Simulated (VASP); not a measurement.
# HfN (Fm-3m) in VASP: single point with PBE

Aim: the single point of HfN with PBE.

Everything below comes from runs of VASP 6.6.1. Logs are shortened: lines on timing, memory, paths and dates and some standing lists are left out, and cuts for length are marked.

## (1) The cell of the first run

The structure is cubic, space group Fm-3m (No. 225). The conventional cell has a = 4.548 Å, b = 4.548 Å, c = 4.548 Å, α = 90.00°, β = 90.00°, γ = 90.00°. Within 3.0 Å of Hf (site symmetry m-3m) lie 6 N at 2.27 Å. Within 3.0 Å of N (site symmetry m-3m) lie 6 Hf at 2.27 Å.

## (2) Single point, PBE

File INCAR:

```
SYSTEM = HfN
PREC     = Accurate       ! precision mode
ENCUT    = 600            ! plane-wave cutoff, eV
EDIFF    = 1E-6           ! SCF threshold, eV
ISMEAR   = 0              ! smearing method
SIGMA    = 0.1            ! smearing width, eV
LREAL    = .FALSE.        ! projectors in reciprocal space
LASPH    = .TRUE.         ! aspherical terms in the spheres
NELM     = 120            ! most SCF steps
ALGO     = Normal         ! electronic algorithm
ISIF     = 2              ! what is computed and relaxed
LWAVE    = .FALSE.        ! write WAVECAR
LCHARG   = .FALSE.        ! write CHGCAR
GGA      = PE             ! functional
NBANDS   = 14             ! bands
GGA_COMPAT= .FALSE.
```

File KPOINTS:

```
Automatic mesh
0
G
  16 16 16
  0 0 0
```

File POSCAR:

```
HfN
1.0
    0.0000000000      2.2738954306      2.2738954306
    2.2738954306      0.0000000000      2.2738954306
    2.2738954306      2.2738954306      0.0000000000
Hf N
1 1
Direct
    0.0000000000      0.0000000000      0.0000000000
    0.5000000000      0.5000000000      0.5000000000
```

Potentials or basis: VASP PAW PBE potentials, release 64 (Hf_pv, N).

Launch:

```console
$ cat potpaw_PBE.64/Hf_pv/POTCAR potpaw_PBE.64/N/POTCAR > POTCAR
$ mpirun -np 1 vasp_std > vasp.out
```

OUTCAR:

```text
SYSTEM = HfN
   PREC = Accurate
   ENCUT = 600
   EDIFF = 1E-6
   ISMEAR = 0
   LREAL = .FALSE.
   LASPH = .TRUE.
   NELM = 120
   ISIF = 2
   GGA = PE

 ion  position               nearest neighbor table
   1  0.000  0.000  0.000-   2 2.27   2 2.27   2 2.27   2 2.27   2 2.27   2 2.27
   2  0.500  0.500  0.500-   1 2.27   1 2.27   1 2.27   1 2.27   1 2.27   1 2.27

  LATTYP: Found a face centered cubic cell.
 ALAT       =     4.5477908612

  Lattice vectors:

 A1 = (   0.0000000000,   2.2738954306,   2.2738954306)
 A2 = (   2.2738954306,   0.0000000000,   2.2738954306)
 A3 = (   2.2738954306,   2.2738954306,   0.0000000000)

Analysis of symmetry for initial positions (statically):
=====================================================================
 Subroutine PRICEL returns:
 Original cell was already a primitive cell.

 Routine SETGRP: Setting up the symmetry group for a
 face centered cubic supercell.

 Subroutine GETGRP returns: Found 48 space group operations
 (whereof 48 operations were pure point group operations)
 out of a pool of 48 trial point group operations.

The static configuration has the point symmetry O_h .

Analysis of symmetry for dynamics (positions and initial velocities):
=====================================================================
 Subroutine PRICEL returns:
 Original cell was already a primitive cell.

 Routine SETGRP: Setting up the symmetry group for a
 face centered cubic supercell.

 Subroutine GETGRP returns: Found 48 space group operations
 (whereof 48 operations were pure point group operations)
 out of a pool of 48 trial point group operations.

The dynamic configuration has the point symmetry O_h .

 Subroutine INISYM returns: Found 48 space group operations
 (whereof 48 operations are pure point group operations),
 and found     1 'primitive' translations

----------------------------------------------------------------------------------------

                                     Primitive cell

  volume of cell :      23.5148

  direct lattice vectors                    reciprocal lattice vectors
     0.000000000  2.273895431  2.273895431    -0.219886980  0.219886980  0.219886980
     2.273895431  0.000000000  2.273895431     0.219886980 -0.219886980  0.219886980
     2.273895431  2.273895431  0.000000000     0.219886980  0.219886980 -0.219886980

  length of vectors
     3.215773757  3.215773757  3.215773757     0.380855422  0.380855422  0.380855422

  position of ions in fractional coordinates (direct lattice)
     0.000000000  0.000000000  0.000000000
     0.500000000  0.500000000  0.500000000

  ion indices of the primitive-cell ions
   primitive index   ion index
                 1           1
                 2           2

----------------------------------------------------------------------------------------

 KPOINTS: Automatic mesh

Automatic generation of k-mesh.
 Grid dimensions read from file:
 generate k-points for:   16   16   16

 Generating k-lattice:

  Cartesian coordinates                     Fractional coordinates (reciprocal lattice)
    -0.013742936  0.013742936  0.013742936     0.062500000  0.000000000  0.000000000
     0.013742936 -0.013742936  0.013742936     0.000000000  0.062500000  0.000000000
     0.013742936  0.013742936 -0.013742936     0.000000000  0.000000000  0.062500000

  Length of vectors
     0.023803464  0.023803464  0.023803464

  Shift w.r.t. Gamma in fractional coordinates (k-lattice)
     0.000000000  0.000000000  0.000000000

 Subroutine IBZKPT returns following result:
 ===========================================

 Found    145 irreducible k-points:

 Following reciprocal coordinates:
            Coordinates               Weight
  0.000000  0.000000  0.000000      1.000000
  0.062500  0.000000  0.000000      8.000000
  0.125000  0.000000  0.000000      8.000000
  0.187500  0.000000  0.000000      8.000000
  0.250000  0.000000  0.000000      8.000000
  0.312500  0.000000  0.000000      8.000000
[... 16 lines left out ...]
 -0.125000  0.062500  0.000000     24.000000
 -0.062500  0.062500  0.000000     12.000000
 [... further k-points ...]
   k-points           NKPTS =    145   k-points in BZ     NKDIM =    145   number of bands    NBANDS=     14
   number of dos      NEDOS =    301   number of ions     NIONS =      2
   total plane-waves  NPLWV =  21952
   dimension x,y,z NGX =    28 NGY =   28 NGZ =   28
   dimension x,y,z NGXF=    56 NGYF=   56 NGZF=   56
   ions per type =               1   1
   NGX,Y,Z   is equivalent  to a cutoff of  14.48, 14.48, 14.48 a.u.
   NGXF,Y,Z  is equivalent  to a cutoff of  28.95, 28.95, 28.95 a.u.
 SYSTEM =  HfN
   PREC   = accura    normal or accurate (medium, high low for compatibility)
   ISTART =      0    job   : 0-new  1-cont  2-samecut
   ICHARG =      2    charge: 1-file 2-atom 10-const
   ISPIN  =      1    spin polarized calculation?
   LNONCOLLINEAR =      F non collinear calculations
   LSORBIT =      F    spin-orbit coupling
   LASPH  =      T    aspherical Exc in radial PAW
   ENCUT  =  600.0 eV  44.10 Ry    6.64 a.u.   6.42  6.42  6.42*2*pi/ulx,y,z
   NELM   =    120;   NELMIN=  2; NELMDL= -5     # of ELM steps
   EDIFF  = 0.1E-05   stopping-criterion for ELM
   LREAL  =      F    real-space projection
   EDIFFG = 0.1E-04   stopping-criterion for IOM
   NSW    =      0    number of steps for IOM
   IBRION =     -1    ionic relax: 0-MD 1-quasi-New 2-CG
   NFREE  =      0    steps in history (QN), initial steepest desc. (CG)
   ISIF   =      2    stress and relaxation
   ISYM   =      2    0-nonsym 1-usesym 2-fastsym
   POTIM  = 0.5000    time-step for ionic-motion
   TEBEG  =    0.0;   TEEND  =   0.0 temperature during run
   PSTRESS=    0.0 pullay stress
   NELECT =      15.0000    total number of electrons
   NUPDOWN=      -1.0000    fix difference up-down
   EMIN   =  10.00;   EMAX   =-10.00  energy-range for DOS
   EFERMI =   0.00;   METHOD = LEGACY
   ISMEAR =     0;   SIGMA  =   0.10  broadening in eV -4-tet -1-fermi 0-gaus
   EFERMI_NEDOS =   21; number of points for ismear=-14 and -15
   IALGO  =     38    algorithm
   IMIX   =      4    mixing-type and parameters
     AMIX     =   0.40;   BMIX     =  1.00
     AMIX_MAG =   1.60;   BMIX_MAG =  1.00
  volume/ion in A,a.u.               =      11.76        79.34
  Fermi-wavevector in a.u.,A,eV,Ry     =   1.409261  2.663117 27.021395  1.986017
  Thomas-Fermi vector in A             =   2.531335
   LORBIT       =      0    0 simple, 1 ext, 2 COOP (PROOUT), +10 PAW based schemes
   GGA     = PE    functional components
   LHFCALC =     F    Hartree Fock is set to
   AEXX    =    0.0000 exact exchange contribution
   IVDW    =     0    specifies the selected vdW correction
   LEPSILON=     F    determine dielectric tensor
   LRPA    =     F    only Hartree local field effects (RPA)
 non-spin polarized calculation
 Gauss-broadening in eV      SIGMA  =   0.10
  energy-cutoff  :      600.00
  volume of cell :       23.51
 maximum number of plane-waves:       817
 NGX is ok and might be reduce to    28

 number of electron      15.0000000 magnetization

 Free energy of the ion-electron system (eV)
  ---------------------------------------------------
  ext. energy  EPLUGINS =         0.00000000
  ---------------------------------------------------
  free energy    TOTEN  =       -21.76070425 eV

  energy without entropy =      -21.75774280  energy(sigma->0) =      -21.75922352

 E-fermi :   8.2102     XC(G=0): -12.6292

 val. band max:        8.2095262735   @ k =  -0.1250   0.0625   0.0000
 cond. band min:       8.2134515116   @ k =   0.3750   0.1250   0.0000
 fundamental gap:      0.0039252382
 Fermi energy:         8.2101934437

 k-point     1 :       0.0000    0.0000    0.0000
  band No.  band energies     occupation
      1     -23.0210      2.00000
      2     -23.0210      2.00000
      3     -23.0210      2.00000
      4      -9.1837      2.00000
      5       5.2059      2.00000
      6       5.2059      2.00000
      7       5.2059      2.00000
      8       7.8736      2.00000
      9       7.8736      2.00000
     10       7.8736      2.00000
     11       9.8202      0.00000
     12      10.1305      0.00000
     13      10.1305      0.00000
     14      17.7266      0.00000

 k-point     2 :       0.0625    0.0000    0.0000
  band No.  band energies     occupation
      1     -23.0581      2.00000
      2     -23.0241      2.00000
      3     -23.0241      2.00000
      4      -9.0972      2.00000
      5       4.8023      2.00000
      6       4.9778      2.00000
      7       4.9778      2.00000
      8       7.9807      1.99883
      9       8.0051      1.99628
     10       8.0051      1.99628
     11      10.1162      0.00000
     12      10.4263      0.00000
     13      10.4263      0.00000
     14      18.0268      0.00000

 k-point     3 :       0.1250    0.0000    0.0000
  band No.  band energies     occupation
      1     -23.1621      2.00000
      2     -23.0331      2.00000
      3     -23.0331      2.00000
      4      -8.8484      2.00000
      5       3.9007      2.00000
      6       4.4472      2.00000
      7       4.4472      2.00000
      8       8.1628      1.49745
      9       8.3515      0.04571
     10       8.3515      0.04571
     11      10.8643      0.00000
     12      11.1979      0.00000
     13      11.1979      0.00000
     14      18.8598      0.00000
[... 324 lines left out ...]
 k-point    23 :      -0.1250    0.0625    0.0000
  band No.  band energies     occupation
      1     -23.2225      2.00000
      2     -23.0649      2.00000
      3     -23.0284      2.00000
      4      -8.6713      2.00000
      5       3.3164      2.00000
      6       3.9918      2.00000
      7       4.4153      2.00000
      8       8.2095      1.00753
      9       8.3273      0.09766
     10       9.0243      0.00000
     11      10.5965      0.00000
     12      11.8453      0.00000
     13      12.1323      0.00000
     14      19.4452      0.00000

 k-point    24 :      -0.0625    0.0625    0.0000
  band No.  band energies     occupation
      1     -23.1095      2.00000
      2     -23.0434      2.00000
      3     -23.0229      2.00000
      4      -8.9585      2.00000
      5       4.1992      2.00000
      6       4.5626      2.00000
      7       4.8654      2.00000
      8       8.0315      1.98849
      9       8.0440      1.98125
     10       8.4681      0.00027
     11      10.1511      0.00000
     12      10.9286      0.00000
     13      11.1361      0.00000
     14      18.5026      0.00000

 [... further k-points ...]
[... 5 lines left out ...]
  --------------------------------------------------------------------------------------
  -------------------------------------------------------------------------------------
  Total       -0.3595899     -0.3595899     -0.3595899      0.0000000      0.0000000      0.0000000
  in kB      -24.5005922    -24.5005922    -24.5005922      0.0000000      0.0000000      0.0000000
  external PRESSURE =     -24.5005922 kB  Pullay stress =       0.0000000 kB

 VOLUME and BASIS-vectors are now :
 -----------------------------------------------------------------------------
  energy-cutoff  :      600.00
  volume of cell :       23.51
      direct lattice vectors                 reciprocal lattice vectors
     0.000000000  2.273895431  2.273895431    -0.219886980  0.219886980  0.219886980
     2.273895431  0.000000000  2.273895431     0.219886980 -0.219886980  0.219886980
     2.273895431  2.273895431  0.000000000     0.219886980  0.219886980 -0.219886980

 POSITION                                       TOTAL-FORCE (eV/Angst)
 -----------------------------------------------------------------------------------
      0.00000      0.00000      0.00000        -0.000000      0.000000      0.000000
      2.27390      2.27390      2.27390         0.000000     -0.000000     -0.000000
 -----------------------------------------------------------------------------------
    total drift:                                0.000000      0.000000      0.000000

  FREE ENERGIE OF THE ION-ELECTRON SYSTEM (eV)
  ---------------------------------------------------
  free  energy   TOTEN  =       -21.7607042456 eV

  energy  without entropy=      -21.7577427983  energy(sigma->0) =      -21.75922352
```

It took 80 s on 1 thread of Intel Xeon (Emerald Rapids), shared host; peak memory 0.21 GiB.

What came out:

```yaml
Free_energy: -21.7607 eV
Pressure: -2.5 GPa
Band_gap_on_the_k_mesh: zero (an odd number of electrons rules out a gap without spin polarisation)
```

Levels at points of the mesh, in eV from the Fermi level:
| k point | band 5 | band 6 | band 7 | band 8 | band 9 | band 10 | band 11 | band 12 |
| --- | --- | --- | --- | --- | --- | --- | --- | --- |
| (0.00, 0.00, 0.00) | -3.00 | -3.00 | -3.00 | -0.34 | -0.34 | -0.34 | 1.61 | 1.92 |
| (0.50, 0.00, 0.00) | -8.77 | -6.09 | -6.09 | 3.19 | 3.60 | 3.60 | 4.32 | 8.60 |
| (0.50, 0.50, 0.00) | -5.41 | -3.72 | -3.68 | -3.68 | 3.99 | 5.36 | 5.37 | 5.37 |

Caveat: spin-orbit coupling is left out, which moves the levels of the heavy elements; an odd number of electrons without spin polarisation forces a metal; a magnetic or distorted state may lie lower.
